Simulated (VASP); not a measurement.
Here is a VASP 6.6.1 calculation.

Contents of INCAR:

```
SYSTEM = BAs
  ALGO = Normal
  EDIFF = 1E-7
  EFERMI = MIDGAP
  ENCUT = 670
  GGA_COMPAT = .False.
  ISIF = 2
  ISMEAR = 0
  LASPH = .True.
  LCHARG = .False.
  LMIXTAU = .True.
  LREAL = .False.
  LWAVE = .False.
  METAGGA = SCAN
  NBANDS = 24
  NELM = 120
  PREC = Accurate
  SIGMA = 0.03
```

KPOINTS

```
Automatic mesh
0
Gamma
  16 16 16
  0 0 0
```

Contents of POSCAR:

```
BAs
1.0
    0.0000000000      2.3885000000      2.4243275000
    2.3885000000      0.0000000000      2.4243275000
    2.3885000000      2.3885000000      0.0000000000
As B
1 1
Direct
    0.7500000000      0.7500000000      0.7500000000
    0.0167469100      0.0167469100     -0.0167469100
```

Potentials or basis: VASP PAW PBE potentials, release 64 (As, B).

The run is started by

```sh
$ cat potpaw_PBE.64/As/POTCAR potpaw_PBE.64/B/POTCAR > POTCAR
$ mpirun -np 1 vasp_std > vasp.out
```

(1) Predict the pressure.

(2) Predict the band gap on the k mesh.

(3) What does it give for the largest force?

Results:

(1) -1.5 GPa.

(2) 0.86 eV (least direct gap 2.42 eV).

(3) 1.355 eV/Å.

Caveat: the cell differs from its parent crystal (last atom moved by 0.08 Å along z, cell strained by +1.5% along z); the PAW data sets were made with another functional, which shifts forces and pressure a little.

Cost: the SCAN single point behind this (2 atoms in its input) took 46 min (wall time) on one MPI rank of AMD EPYC 9R14 (Zen 4). The host was shared with other jobs.
